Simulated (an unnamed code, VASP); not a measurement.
# One calculation of SnO, two programs

```
Sn O
1.0
     3.40533    0.00000    0.00000
     0.00000    5.75922    0.00000
     0.00000    0.00000    4.22197
Sn O
2 2
Direct
  0.00000 0.23191 0.51314
  0.50000 0.76809 0.01314
  0.00000 0.89125 0.73686
  0.50000 0.10875 0.23686
```

Change from the starting cell: strain +0.0150 x Voigt [1, 1, 0, 0, 0, 0], atoms carried along.

Alike in both runs: task single point; functional PBE; dispersion D3(BJ); k mesh 8 × 6 × 6; occupations gaussian, width 0.05 eV; no spin polarisation.

```csv
,VASP,unnamed code
version,VASP 6.6.1,unnamed code
potentials or method,"VASP PAW PBE potentials, release 64 (Sn_d, O_h)","scalar-relativistic, plane waves, PAW"
plane-wave cutoff (eV),1340,420
valence electrons in the cell,40,40
```

|  | VASP | unnamed code | unnamed code less VASP |
| --- | --- | --- | --- |
| gap on the k mesh at the Fermi level (eV) | 1.44 | 1.45 | +0.008 |
| least direct gap on the mesh (eV) | 2.13 | 2.14 | +0.008 |
| pressure (GPa) | -3.4 | -3.5 | -0.12 |
| traceless stress, the component that is largest in VASP (GPa) | 0.59 | 0.63 | +0.037 |
| rms of the force components (eV/Å) | 0.201 | 0.227 | +0.0261 |

Atom by atom the forces differ by 0.027 eV/Å (rms over components).
